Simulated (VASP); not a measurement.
**Si: single point with PBE+D3(BJ)**

The system is Si, a slab with vacuum.

```xyz
2
Lattice="3.9160 0.0000 0.0000 -1.9580 3.3914 0.0000 0.0000 0.0000 28.0000" Properties=species:S:1:pos:R:3 pbc="T T T"
Si    0.0000    2.2609   14.0000
Si    1.9580    1.1305   14.0000
```

| Item | Value |
| --- | --- |
| Program | VASP 6.6.1 |
| Task | single point |
| Functional | PBE |
| Dispersion | D3(BJ) |
| Potentials or basis | VASP PAW PBE potentials, release 64 (Si) |
| Cutoff | 400 eV |
| k mesh | 15 × 15 × 1 |
| Occupations | gaussian, width 0.1 eV |
| Spin | no spin polarisation |

The band gap on the k mesh is zero (filled and empty bands touch) and the dispersion energy per atom is -0.184 eV.

Levels at points of the mesh, in eV from the Fermi level:
| k point | band 1 | band 2 | band 3 | band 4 | band 5 | band 6 | band 7 | band 8 | band 9 |
| --- | --- | --- | --- | --- | --- | --- | --- | --- | --- |
| (0.00, 0.00, 0.00) | -11.33 | -3.06 | -1.82 | -1.82 | 1.20 | 2.54 | 2.54 | 3.12 | 4.34 |

Wall time 2.5 min on 1 thread of Intel Xeon 8481C, on a shared host, peak memory 0.41 GiB.
